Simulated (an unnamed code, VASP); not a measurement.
## Rh: VASP beside the unnamed code

```
CELL_PARAMETERS angstrom
0.00000 1.91779 1.91779
1.91779 0.00000 1.91779
1.91779 1.91779 0.00000
ATOMIC_POSITIONS crystal
Rh 0.00000 0.00000 0.00000
```

Alike in both runs: functional PBE; k mesh 8 × 8 × 8; occupations gaussian, width 0.1 eV; no spin polarisation.

The unnamed code relaxed the structure, and its values are those at the end. VASP's run is a single point on that final structure, the one shown.

|  | VASP | unnamed code |
| --- | --- | --- |
| version | VASP 6.6.1 | unnamed code |
| potentials or method | VASP PAW PBE potentials, release 64 (Rh_pv) | scalar-relativistic, plane waves, PAW |
| plane-wave cutoff (eV) | 500 | 600 |
| valence electrons in the cell | 15 | 17 |

The unnamed code gave:

| Quantity | Value |
| --- | --- |
| gap on the k mesh at the Fermi level (eV) | none |
| pressure (GPa) | -0.3 |

Estimate VASP's values.

gap on the k mesh at the Fermi level (eV): none; pressure (GPa): -0.2.

A gap of «none» marks a metal or a gap that the smearing closes. VASP's potentials hold 15 valence electrons a cell and the unnamed code's 17, so a difference there can come from the potentials and not from the codes.

Time and hardware:

- unnamed code: 0.9 s of wall time on 4 threads of an Intel Xeon 6975P-C (Granite Rapids), started by `dft run input.yaml --threads 4 --pin off --max-ram 10240MiB --backend cpu --events-out ev --progress --plain --runs-dir out`.

Each run was timed once on a host shared with other jobs, which can slow it. The unnamed code's time covers its whole relaxation, of 4 steps. The unnamed code was a development build. These times show the scale of the cost.
